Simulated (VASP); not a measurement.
The system is Cd2O.

```
Cd O
1.0
     3.35000    0.00000    0.00000
    -1.67500    2.90119    0.00000
     0.00000    0.00000   11.17000
Cd O
4 2
Direct
  0.00000 0.00000 0.00000
  0.33333 0.66667 0.75800
  0.66667 0.33333 0.24200
  0.00000 0.00000 0.50000
  0.33333 0.66667 0.12100
  0.66667 0.33333 0.87900
```

* Program: VASP 6.6.1
* Task: relaxation of cell and atoms
* Functional: PBE
* Potentials or basis: VASP PAW PBE potentials, release 64 (Cd_sv_GW, O)
* Cutoff: 700 eV
* k mesh: 6 × 6 × 2
* Occupations: gaussian, width 0.2 eV
* Spin: no spin polarisation

At the start: pressure 0.2 GPa; volume 18.09 Å³/atom.

Where does the relaxation end?

Over 9 steps the energy falls by 62.2 meV/atom and the volume is 16.84 Å³/atom (-6.9 %); space group P-3m1 (No. 164, to 0.1 Å) before and after.

Step by step:
```tsv
step	energy change (eV)	largest force (eV/Å)	pressure (GPa)	volume (Å³)
1	0.0000	0.8380	0.18	108.56
2	-0.0632	0.6104	-0.94	108.88
3	-0.1340	0.5875	-3.55	109.79
4	-0.1613	0.6210	-3.27	108.89
5	-0.2292	0.7023	-2.32	106.19
6	-0.2950	0.8338	0.38	100.87
7	-0.3274	0.6440	0.47	100.66
8	-0.3690	0.0922	0.96	100.02
9	-0.3734	0.0577	0.02	101.07
```

Final structure:
```yaml
crystal:
  lattice:
    - [3.39287, 0.00000, 0.00000]
    - [-1.69643, 2.93831, 0.00000]
    - [0.00000, 0.00000, 10.13797]
  atoms:
    - { symbol: Cd, position: [0.00000, 0.00000, 0.00000] }
    - { symbol: Cd, position: [0.33333, 0.66667, 0.72683] }
    - { symbol: Cd, position: [0.66667, 0.33333, 0.27317] }
    - { symbol: Cd, position: [0.00000, 0.00000, 0.50000] }
    - { symbol: O, position: [0.33333, 0.66667, 0.13375] }
    - { symbol: O, position: [0.66667, 0.33333, 0.86625] }
```

Caveat: the k points lie up to 0.36 Å⁻¹ apart in the final cell, too coarse for converged energies and pressures of a metal; the relaxation stopped at a loose force limit of 0.08 eV/Å, so its end isn't a converged minimum.

Cost: the PBE cell relaxation behind this (6 atoms in its input) took 20 min (wall time) on one MPI rank of Intel Xeon Platinum 8559C (Emerald Rapids). The command was `mpirun -np 1 vasp_std > vasp.out`. The host was shared, so the time is rough.
